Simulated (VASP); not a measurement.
Input of a VASP 6.6.1 run:

File INCAR:

```
SYSTEM = AlRu
ALGO     = Fast           ! electronic algorithm
EDIFF    = 1E-6           ! SCF threshold, eV
EDIFFG   = -0.01          ! ionic threshold
ENCUT    = 600            ! plane-wave cutoff, eV
GGA      = PE             ! functional
IBRION   = 2              ! ionic algorithm
ISIF     = 3              ! what is computed and relaxed
ISMEAR   = 0              ! smearing method
LASPH    = .TRUE.         ! aspherical terms in the spheres
LCHARG   = .FALSE.        ! write CHGCAR
LREAL    = .FALSE.        ! projectors in reciprocal space
LWAVE    = .FALSE.        ! write WAVECAR
NELM     = 100            ! most SCF steps
NSW      = 100            ! ionic steps
PREC     = Accurate       ! precision mode
SIGMA    = 0.1            ! smearing width, eV
```

File KPOINTS:

```
k-points
0
G
  18 18 18
  0 0 0
```

POSCAR

```
AlRu
1.0
    3.0043039063      0.0000000000      0.0000000000
    0.0000000000      3.0043039063      0.0000000000
    0.0000000000      0.0000000000      3.0043039063
Al Ru
1 1
Direct
    0.0000000000      0.0000000000      0.0000000000
    0.5000000000      0.5000000000      0.5000000000
```

Potentials or basis: VASP PAW PBE potentials, release 64 (Al, Ru_pv).

The run is started by

```sh
$ cat potpaw_PBE.64/Al/POTCAR potpaw_PBE.64/Ru_pv/POTCAR > POTCAR
$ mpirun -np 1 vasp_std > vasp.out
```

Task: Estimate the space group after relaxing (to 0.1 Å).

Result: Pm-3m (No. 221).

Task: Estimate the relaxed cell.

Result: a = 3.003 Å, b = 3.003 Å, c = 3.003 Å, α = 90.00°, β = 90.00°, γ = 90.00°.

Final structure:
```yaml
crystal:
  lattice:
    - [3.00335, 0.00000, 0.00000]
    - [0.00000, 3.00335, 0.00000]
    - [0.00000, 0.00000, 3.00335]
  atoms:
    - { symbol: Al, position: [0.00000, 0.00000, 0.00000] }
    - { symbol: Ru, position: [0.50000, 0.50000, 0.50000] }
```

Run time: the PBE cell relaxation behind this (2 atoms in its input) took 42 s (wall time) on one MPI rank of Intel Xeon 6975P-C (Granite Rapids). The host was shared, so the time is rough.
